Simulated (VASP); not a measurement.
# Si2Ge (P3m1) in VASP: single point with r2SCAN

Aim: the single point of Si2Ge with r2SCAN.

All numbers are computed with VASP 6.6.1; they aren't measurements. Logs are shortened: lines on timing, memory, paths and dates and some standing lists are left out, and cuts for length are marked.

## (1) The cell of the first run

Symmetry: P3m1, No. 156, trigonal system. The conventional cell has a = 3.897 Å, b = 3.897 Å, c = 9.543 Å, α = 90.00°, β = 90.00°, γ = 120.00°. Within 3.1 Å of Si (site symmetry 3m) lie 3 Si at 2.38 Å and 1 Ge at 2.41 Å. Si (site symmetry 3m) has 1 Si at 2.35 Å and 3 Ge at 2.39 Å within 3.1 Å. Within 3.2 Å of Si (site symmetry 3m) lie 4 Ge at 2.39 to 2.40 Å. Within 3.1 Å of Si (site symmetry 3m) lie 4 Si at 2.35 to 2.38 Å. Ge (site symmetry 3m) has 4 Si at 2.39 to 2.40 Å within 3.2 Å. Ge (site symmetry 3m) has 4 Si at 2.39 to 2.41 Å within 3.2 Å.

## (2) Single point, r2SCAN

POSCAR

```
Si2Ge
1.0
    3.8969368921      0.0000000000      0.0000000000
   -1.9484684460      3.3748463455      0.0000000000
    0.0000000000      0.0000000000      9.5430829703
Si Ge
4 2
Direct
    0.0000000000      0.0000000000     -0.0034274485
    0.6666666667      0.3333333333      0.6699078410
    0.3333333333      0.6666666667      0.3334685265
    0.6666666667      0.3333333333      0.9165511053
    0.3333333333      0.6666666667      0.5847586951
    0.0000000000      0.0000000000      0.2487412805
```

INCAR.step1

```
PREC = Accurate ; ENCUT = 520
ISMEAR = 0 ; SIGMA = 0.01
LREAL = False ; LASPH = True
NELM = 100 ; NBANDS = 31
GGA = PE ; ALGO = Normal
EDIFF = 1E-4 ; LWAVE = True
LCHARG = False
```

INCAR.step2

```
PREC = Accurate ; ENCUT = 520
EDIFF = 1E-6 ; ISMEAR = 0
SIGMA = 0.01 ; LREAL = False
LASPH = True ; NELM = 100
ALGO = Normal ; ISIF = 2
LWAVE = False ; LCHARG = True
METAGGA = R2SCAN ; LMIXTAU = True
LELF = True ; LVHAR = True
NBANDS = 31 ; ISTART = 1
```

KPOINTS

```
Automatic mesh
0
Gamma
  12 12 4
```

Potentials or basis: VASP PAW PBE potentials, release 64 (Si, Ge_d).

The run is started by

```bash
$ cat potpaw_PBE.64/Si/POTCAR potpaw_PBE.64/Ge_d/POTCAR > POTCAR
$ cp INCAR.step1 INCAR
$ mpirun -np 1 vasp_std > vasp.out
$ cp INCAR.step2 INCAR
$ mpirun -np 1 vasp_std > vasp.out
```

OUTCAR:

```text
PREC = Accurate
   ENCUT = 520
   EDIFF = 1E-6
   ISMEAR = 0
   LREAL = False
   LASPH = True
   NELM = 100
   ISIF = 2
   METAGGA = R2SCAN
   ISTART = 1

 ion  position               nearest neighbor table
   1  0.000  0.000  0.997-   4 2.38   4 2.38   4 2.38   6 2.41
   2  0.667  0.333  0.670-   4 2.35   5 2.39   5 2.39   5 2.39
   3  0.333  0.667  0.333-   6 2.39   6 2.39   6 2.39   5 2.40
   4  0.667  0.333  0.917-   2 2.35   1 2.38   1 2.38   1 2.38
   5  0.333  0.667  0.585-   2 2.39   2 2.39   2 2.39   3 2.40
   6  0.000  0.000  0.249-   3 2.39   3 2.39   3 2.39   1 2.41

  LATTYP: Found a hexagonal cell.
 ALAT       =     3.8969368921
 C/A-ratio  =     2.4488677221

  Lattice vectors:

 A1 = (   3.8969368921,   0.0000000000,   0.0000000000)
 A2 = (  -1.9484684460,   3.3748463455,   0.0000000000)
 A3 = (   0.0000000000,   0.0000000000,   9.5430829703)

Analysis of symmetry for initial positions (statically):
=====================================================================
 Subroutine PRICEL returns:
 Original cell was already a primitive cell.

 Routine SETGRP: Setting up the symmetry group for a
 hexagonal supercell.

 Subroutine GETGRP returns: Found  6 space group operations
 (whereof  6 operations were pure point group operations)
 out of a pool of 24 trial point group operations.

The static configuration has the point symmetry C_3v.

Analysis of symmetry for dynamics (positions and initial velocities):
=====================================================================
 Subroutine PRICEL returns:
 Original cell was already a primitive cell.

 Routine SETGRP: Setting up the symmetry group for a
 hexagonal supercell.

 Subroutine GETGRP returns: Found  6 space group operations
 (whereof  6 operations were pure point group operations)
 out of a pool of 24 trial point group operations.

The dynamic configuration has the point symmetry C_3v.

 Subroutine INISYM returns: Found  6 space group operations
 (whereof  6 operations are pure point group operations),
 and found     1 'primitive' translations

----------------------------------------------------------------------------------------

                                     Primitive cell

  volume of cell :     125.5065

  direct lattice vectors                    reciprocal lattice vectors
     3.896936892  0.000000000  0.000000000     0.256611802  0.148154893  0.000000000
    -1.948468446  3.374846345  0.000000000     0.000000000  0.296309786  0.000000000
     0.000000000  0.000000000  9.543082970     0.000000000  0.000000000  0.104787939

  length of vectors
     3.896936892  3.896936892  9.543082970     0.296309786  0.296309786  0.104787939

  position of ions in fractional coordinates (direct lattice)
     0.000000000  0.000000000  0.996572552
     0.666666667  0.333333333  0.669907841
     0.333333333  0.666666667  0.333468526
     0.666666667  0.333333333  0.916551105
     0.333333333  0.666666667  0.584758695
     0.000000000  0.000000000  0.248741280

  ion indices of the primitive-cell ions
   primitive index   ion index
                 1           1
                 2           2
                 3           3
                 4           4
                 5           5
                 6           6

----------------------------------------------------------------------------------------

 KPOINTS: Automatic mesh

Automatic generation of k-mesh.
 Grid dimensions read from file:
 generate k-points for:   12   12    4

 Generating k-lattice:

  Cartesian coordinates                     Fractional coordinates (reciprocal lattice)
     0.021384317  0.012346241  0.000000000     0.083333333  0.000000000  0.000000000
     0.000000000  0.024692482  0.000000000     0.000000000  0.083333333  0.000000000
     0.000000000  0.000000000  0.026196985     0.000000000  0.000000000  0.250000000

  Length of vectors
     0.024692482  0.024692482  0.026196985

  Shift w.r.t. Gamma in fractional coordinates (k-lattice)
     0.000000000  0.000000000  0.000000000

 Subroutine IBZKPT returns following result:
 ===========================================

 Found     69 irreducible k-points:

 Following reciprocal coordinates:
            Coordinates               Weight
  0.000000  0.000000  0.000000      1.000000
  0.083333 -0.000000  0.000000      6.000000
  0.166667 -0.000000  0.000000      6.000000
  0.250000  0.000000  0.000000      6.000000
  0.333333  0.000000  0.000000      6.000000
  0.416667 -0.000000  0.000000      6.000000
[... 16 lines left out ...]
  0.166667 -0.000000  0.250000      6.000000
  0.000000  0.166667  0.250000      6.000000
 [... further k-points ...]
   k-points           NKPTS =     69   k-points in BZ     NKDIM =     69   number of bands    NBANDS=     31
   number of dos      NEDOS =    301   number of ions     NIONS =      6
   total plane-waves  NPLWV =  64800
   dimension x,y,z NGX =    30 NGY =   30 NGZ =   72
   dimension x,y,z NGXF=    60 NGYF=   60 NGZF=  144
   ions per type =               4   2
   NGX,Y,Z   is equivalent  to a cutoff of  12.80, 12.80, 12.54 a.u.
   NGXF,Y,Z  is equivalent  to a cutoff of  25.60, 25.60, 25.09 a.u.
 SYSTEM =  unknown system
   PREC   = accura    normal or accurate (medium, high low for compatibility)
   ISTART =      1    job   : 0-new  1-cont  2-samecut
   ICHARG =      0    charge: 1-file 2-atom 10-const
   ISPIN  =      1    spin polarized calculation?
   LNONCOLLINEAR =      F non collinear calculations
   LSORBIT =      F    spin-orbit coupling
   LASPH  =      T    aspherical Exc in radial PAW
   ENCUT  =  520.0 eV  38.22 Ry    6.18 a.u.   7.25  7.25 17.74*2*pi/ulx,y,z
   NELM   =    100;   NELMIN=  2; NELMDL=  0     # of ELM steps
   EDIFF  = 0.1E-05   stopping-criterion for ELM
   LREAL  =      F    real-space projection
   EDIFFG = 0.1E-04   stopping-criterion for IOM
   NSW    =      0    number of steps for IOM
   IBRION =     -1    ionic relax: 0-MD 1-quasi-New 2-CG
   NFREE  =      0    steps in history (QN), initial steepest desc. (CG)
   ISIF   =      2    stress and relaxation
   ISYM   =      2    0-nonsym 1-usesym 2-fastsym
   POTIM  = 0.5000    time-step for ionic-motion
   TEBEG  =    0.0;   TEEND  =   0.0 temperature during run
   PSTRESS=    0.0 pullay stress
   NELECT =      44.0000    total number of electrons
   NUPDOWN=      -1.0000    fix difference up-down
   EMIN   =  10.00;   EMAX   =-10.00  energy-range for DOS
   EFERMI =   0.00;   METHOD = LEGACY
   ISMEAR =     0;   SIGMA  =   0.01  broadening in eV -4-tet -1-fermi 0-gaus
   EFERMI_NEDOS =   21; number of points for ismear=-14 and -15
   IALGO  =     38    algorithm
   IMIX   =      4    mixing-type and parameters
     AMIX     =   0.40;   BMIX     =  1.00
     AMIX_MAG =   1.60;   BMIX_MAG =  1.00
  volume/ion in A,a.u.               =      20.92       141.16
  Fermi-wavevector in a.u.,A,eV,Ry     =   1.154349  2.181403 18.130049  1.332521
  Thomas-Fermi vector in A             =   2.290986
   LORBIT       =      0    0 simple, 1 ext, 2 COOP (PROOUT), +10 PAW based schemes
   METAGGA = R2SCAN    functional components
   LHFCALC =     F    Hartree Fock is set to
   AEXX    =    0.0000 exact exchange contribution
   IVDW    =     0    specifies the selected vdW correction
   LEPSILON=     F    determine dielectric tensor
   LRPA    =     F    only Hartree local field effects (RPA)
 non-spin polarized calculation
 Gauss-broadening in eV      SIGMA  =   0.01
  energy-cutoff  :      520.00
  volume of cell :      125.51
 maximum number of plane-waves:      3432
 NGX is ok and might be reduce to    30
   NGX = 15   NGY = 15   NGZ = 35

 number of electron      43.9999988 magnetization

 Free energy of the ion-electron system (eV)
  ---------------------------------------------------
  ext. energy  EPLUGINS =         0.00000000
  ---------------------------------------------------
  free energy    TOTEN  =       -62.77220760 eV

  energy without entropy =      -62.77220760  energy(sigma->0) =      -62.77220760

 E-fermi :   5.5139     XC(G=0): -10.2027

 val. band max:        5.4108418769   @ k =   0.0000   0.0000   0.0000
 cond. band min:       6.1918737995   @ k =   0.0000   0.4167   0.2500
 fundamental gap:      0.7810319226
 Fermi energy:         5.5139212615

 k-point     1 :       0.0000    0.0000    0.0000
  band No.  band energies     occupation
      1     -19.5198      2.00000
      2     -19.5165      2.00000
      3     -19.5165      2.00000
      4     -19.5123      2.00000
      5     -19.5089      2.00000
      6     -19.5089      2.00000
[... 23 lines left out ...]
     30       9.0722      0.00000
     31       9.4237      0.00000

 k-point     2 :       0.0833   -0.0000    0.0000
  band No.  band energies     occupation
      1     -19.5196      2.00000
      2     -19.5167      2.00000
      3     -19.5160      2.00000
      4     -19.5120      2.00000
      5     -19.5088      2.00000
      6     -19.5084      2.00000
[... 23 lines left out ...]
     30       9.2182      0.00000
     31       9.4733      0.00000

 k-point     3 :       0.1667   -0.0000    0.0000
  band No.  band energies     occupation
      1     -19.5198      2.00000
      2     -19.5164      2.00000
      3     -19.5147      2.00000
      4     -19.5118      2.00000
      5     -19.5081      2.00000
      6     -19.5069      2.00000
[... 23 lines left out ...]
     30       9.8878      0.00000
     31      10.3738      0.00000

 k-point     4 :       0.2500    0.0000    0.0000
  band No.  band energies     occupation
      1     -19.5207      2.00000
      2     -19.5152      2.00000
      3     -19.5130      2.00000
      4     -19.5122      2.00000
      5     -19.5064      2.00000
      6     -19.5051      2.00000
[... 635 lines left out ...]
     30       9.2834      0.00000
     31       9.6884      0.00000

 k-point    23 :       0.1667   -0.0000    0.2500
  band No.  band energies     occupation
      1     -19.5198      2.00000
      2     -19.5164      2.00000
      3     -19.5147      2.00000
      4     -19.5118      2.00000
      5     -19.5081      2.00000
      6     -19.5069      2.00000
[... 23 lines left out ...]
     30       9.9166      0.00000
     31      10.0022      0.00000

 k-point    24 :       0.0000    0.1667    0.2500
  band No.  band energies     occupation
      1     -19.5198      2.00000
      2     -19.5164      2.00000
      3     -19.5147      2.00000
      4     -19.5118      2.00000
      5     -19.5081      2.00000
      6     -19.5070      2.00000
[... 23 lines left out ...]
     30      10.0092      0.00000
     31      10.4575      0.00000

 [... further k-points ...]
[... 5 lines left out ...]
  --------------------------------------------------------------------------------------
  -------------------------------------------------------------------------------------
  Total       -0.0867033     -0.0867033     -0.0809306     -0.0000000     -0.0000000     -0.0000000
  in kB       -1.1068276     -1.1068276     -1.0331361     -0.0000000     -0.0000000     -0.0000000
  external PRESSURE =      -1.0822637 kB  Pullay stress =       0.0000000 kB

 VOLUME and BASIS-vectors are now :
 -----------------------------------------------------------------------------
  energy-cutoff  :      520.00
  volume of cell :      125.51
      direct lattice vectors                 reciprocal lattice vectors
     3.896936892  0.000000000  0.000000000     0.256611802  0.148154893  0.000000000
    -1.948468446  3.374846345  0.000000000     0.000000000  0.296309786  0.000000000
     0.000000000  0.000000000  9.543082970     0.000000000  0.000000000  0.104787939

 POSITION                                       TOTAL-FORCE (eV/Angst)
 -----------------------------------------------------------------------------------
      0.00000      0.00000      9.51037         0.000000      0.000000     -0.015064
      1.94847      1.12495      6.39299         0.000000     -0.000000      0.018787
     -0.00000      2.24990      3.18232         0.000000     -0.000000      0.001103
      1.94847      1.12495      8.74672         0.000000     -0.000000      0.000364
     -0.00000      2.24990      5.58040        -0.000000     -0.000000      0.001481
      0.00000      0.00000      2.37376        -0.000000      0.000000     -0.006670
 -----------------------------------------------------------------------------------
    total drift:                               -0.000005      0.000003     -0.004620

  FREE ENERGIE OF THE ION-ELECTRON SYSTEM (eV)
  ---------------------------------------------------
  free  energy   TOTEN  =       -62.7722076049 eV

  energy  without entropy=      -62.7722076049  energy(sigma->0) =      -62.77220760
```

Wall time 20 min (1 thread of Oxide Virtual Turin-like, shared host); peak memory 0.37 GiB.

Results:

```yaml
Free_energy: -62.7722 eV
Pressure: -0.1 GPa
Largest_force: 0.019 eV/Å
Band_gap_on_the_k_mesh: 0.78 eV (least direct gap 1.55 eV)
```

Forces in eV/Å, atoms in the order of the input:
```
Si   0.000  0.000 -0.015
Si   0.000  0.000  0.019
Si   0.000  0.000  0.001
Si   0.000  0.000  0.000
Ge   0.000  0.000  0.001
Ge   0.000  0.000 -0.007
```

Levels at points of the mesh, in eV from the valence-band top:
```tsv
k point	band 19	band 20	band 21	band 22	band 23	band 24	band 25	band 26
(0.00, 0.00, 0.00)	-1.04	-0.03	0.00	0.00	1.55	1.64	2.68	2.68
(0.50, 0.00, 0.00)	-3.04	-2.98	-2.02	-1.92	0.83	1.02	2.14	2.29
(0.00, 0.00, 0.50)	-0.61	-0.61	-0.42	-0.42	1.39	2.23	2.25	3.21
(0.50, 0.00, 0.50)	-2.87	-2.73	-1.37	-1.37	1.12	1.36	1.43	2.94
```

Caveat: semilocal functionals underestimate gaps, and a narrow one can read as zero; the PAW data sets were made with another functional, which shifts forces and pressure a little.
